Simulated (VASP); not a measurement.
A run of VASP 6.6.1:

File INCAR:

```
SYSTEM = SiC20
  ALGO = Normal
  DIPOL = 0.5 0.5 0.319
  EDIFF = 1E-6
  EDIFFG = -0.025
  ENCUT = 520
  GGA = CA
  IBRION = 2
  IDIPOL = 3
  ISIF = 2
  ISMEAR = 0
  KPAR = 4
  LASPH = .True.
  LCHARG = .False.
  LDIPOL = .True.
  LREAL = Auto
  LWAVE = .False.
  NELM = 80
  NSW = 36
  PREC = Accurate
  SIGMA = 0.1
```

The input KPOINTS:

```
k-points
0
Gamma
  4 3 1
  0 0 0
```

Contents of POSCAR:

```
SiC20
1.0
    8.4678362259      0.0000000000      0.0000000000
   -2.1169590565      8.6125407578      0.0000000000
    0.0000000000      0.0000000000     20.2388522190
C Si
20 1
Selective dynamics
Direct
    0.0782985465      0.9798608525      0.1976396664  F F F
    0.5782985464      0.9798608525      0.1976396664  F F F
    0.4116318798      0.9798608525      0.1976396664  F F F
    0.9116318798      0.9798608525      0.1976396664  F F F
    0.3232637596      0.9597217051      0.2574185988  F F F
    0.8232637596      0.9597217051      0.2574185988  F F F
    0.1565970930      0.9597217051      0.2574185988  F F F
    0.6565970930      0.9597217051      0.2574185988  F F F
    0.0672158667      0.9395274142      0.3171015104  F F F
    0.5672158667      0.9395274142      0.3171015104  F F F
    0.4025481500      0.9395274607      0.3171013842  F F F
    0.9025481500      0.9395274607      0.3171013842  F F F
    0.3115631202      0.9192172007      0.3770359519  F F F
    0.8115631202      0.9192172007      0.3770359519  F F F
    0.1480469498      0.9192171170      0.3770361882  F F F
    0.6480469498      0.9192171170      0.3770361882  F F F
    0.0480834488      0.9006588100      0.4317859592  F F F
    0.5480834488      0.9006588100      0.4317859592  F F F
    0.4022483205      0.9006591698      0.4317856780  F F F
    0.9022483205      0.9006591698      0.4317856780  F F F
    0.4230834488      1.4006588100      0.3790417662  F F T
```

Potentials or basis: VASP PAW LDA potentials, release 64 (C, Si).

Run with:

```sh
$ cat potpaw_LDA.64/C/POTCAR potpaw_LDA.64/Si/POTCAR > POTCAR
$ mpirun -np 4 vasp_std > vasp.out
```

Hardware: 4 MPI ranks on Intel(R) Xeon(R) Platinum 8275CL CPU @ 3.00GHz (Skylake/Cascade Lake), on a shared host.

Problem. How long does it take, and how much memory?

Solution. Wall time 10 min on 4 MPI ranks on Intel(R) Xeon(R) Platinum 8275CL CPU @ 3.00GHz (Skylake/Cascade Lake), on a shared host, peak memory 1.1 GiB a rank. Counts: scf iterations 33, k points 7, ion steps 1.
